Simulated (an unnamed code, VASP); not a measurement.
Two plane-wave programs on Li2SnF3

```
Li Sn F
1.0
     3.04084    0.00000    0.00000
    -1.52042    2.63344    0.00000
     0.00000    0.00000    8.71916
Li Sn F
2 1 3
Cartesian
  0.0000 0.0000 4.5289
  0.0000 1.7556 6.7880
  0.0000 1.7556 1.2546
  0.0000 0.0000 7.8592
  0.0000 1.7556 3.4483
  1.5204 0.8778 5.6312
```

Alike in both runs: task relaxation of cell and atoms; functional PBE; dispersion D3(BJ); k mesh 12 × 12 × 6; occupations gaussian, width 0.1 eV; no spin polarisation.

|  | VASP | unnamed code |
| --- | --- | --- |
| version | VASP 6.6.1 | unnamed code |
| potentials or method | VASP PAW PBE potentials, release 64 (Li_sv, Sn_d, F) | scalar-relativistic, plane waves, PAW |
| plane-wave cutoff (eV) | 600 | 420 |
| valence electrons in the cell | 41 | 41 |

```tsv
	VASP	unnamed code	unnamed code less VASP
gap on the k mesh at the Fermi level, each at its own relaxed structure (eV)	none	none	-
relaxed volume (Å³/atom)	11.61	11.70	+0.084
relaxed length of the cell vector where the two differ most in proportion (Å)	3.039	3.046	+0.0075
```

A gap of «none» marks a metal or a gap that the smearing closes.

Noted on VASP's run: the cutoff is under 1.25 times that of the potentials, so the pressure is a little rough.

Cost of the runs:

|  | VASP | unnamed code |
| --- | --- | --- |
| wall time | not given | 230 s |
| run on | 1 core | 1 thread |
| processor | AMD EPYC 7R43 (Zen 3) | Arm Neoverse N1 |
| launch command | `mpirun -np 1 vasp_std > vasp.out` | `dft run input.yaml --threads 1 --pin off --max-ram 2560MiB --backend cpu --events-out ev --progress --plain --runs-dir out` |

Each run was timed once on a shared host, so it is rough. The unnamed code's time covers its whole relaxation, of 6 steps. The unnamed code was a development build. These times show the scale of the cost.
